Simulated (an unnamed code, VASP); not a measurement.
# B2Br: VASP beside the unnamed code

INCAR

```
SYSTEM = B2Br
PREC = Accurate
ENCUT = 500
EDIFF = 1E-6
ISMEAR = 0
SIGMA = 0.02
LREAL = .FALSE.
LASPH = .TRUE.
NELM = 120
ALGO = Normal
ISIF = 2
LWAVE = .FALSE.
LCHARG = .FALSE.
GGA = PE
NBANDS = 14
GGA_COMPAT = .FALSE.
```

KPOINTS

```
Automatic mesh
0
G
  6 6 5
  0 0 0
```

The input POSCAR:

```
B2Br
1.0
    3.5301210000      0.0000000000      0.0000000000
   -1.7650600000      3.0571740000      0.0000000000
    0.0000000000      0.0000000000      3.8044920000
B Br
2 1
Direct
    0.3333000000      0.6667000000      0.5000000000
    0.6666000000      0.3333000000      0.5000000000
    0.0000000000      0.0000000000      0.0000000000
```

Input for the unnamed code:

```yaml
crystal:
  lattice:
    - [3.530121, 0.0, 0.0]
    - [-1.76506, 3.057174, 0.0]
    - [0.0, 0.0, 3.804492]
  atoms:
    - { symbol: B, position: [0.3333, 0.6667, 0.5] }
    - { symbol: B, position: [0.6666, 0.3333, 0.5] }
    - { symbol: Br, position: [0.0, 0.0, 0.0] }
  symmetry: { tolerance: 0.0003 }
kpoints:
  mp_grid: { grid: [6, 6, 5], shift: [0, 0, 0] }
magnetization:
  spin_polarized: false
scf:
  occupations: { method: gaussian, width: 0.02 }
  mixing: { algorithm: msr1, beta: 0.1, ndim: 16 }
hamiltonian:
  pseudopotentials: { kind: paw }
  xc: pbe
basis:
  ecutwfc: 420
output:
  forces: true
  stress: true
  eigenvalues: true
```

Alike in both runs: task single point; functional PBE; k mesh 6 × 6 × 5; occupations gaussian, width 0.02 eV; no spin polarisation.

|  | VASP | unnamed code |
| --- | --- | --- |
| version | VASP 6.6.1 | unnamed code |
| potentials or method | VASP PAW PBE potentials, release 64 (B, Br) | PAW plane waves |
| plane-wave cutoff (eV) | 500 | 420 |
| valence electrons in the cell | 13 | 13 |

```tsv
	VASP	unnamed code	unnamed code less VASP
gap on the k mesh at the Fermi level (eV)	none	none	-
pressure (GPa)	-7.4	-7.4	-0.02
traceless stress, the component that is largest in VASP (GPa)	23.08	23.07	-0.008
```

A gap of «none» marks a metal or a gap that the smearing closes. The unnamed code's warnings: structure snapped to symmetry.

Cost of the runs:

|  | VASP | unnamed code |
| --- | --- | --- |
| wall time | not given | 0.83 s |
| run on | 1 core | 1 thread |
| processor | Intel Xeon 6975P-C (Granite Rapids) | Arm Neoverse V1 |
| launch command | `mpirun -np 1 vasp_std > vasp.out` | `dft run input.yaml --threads 1 --pin off --max-ram 2560MiB --backend cpu --events-out ev --progress --plain --runs-dir out` |

Each run was timed once on a shared host, so it is rough. A time includes anything else that the run computed. The unnamed code was a development build.
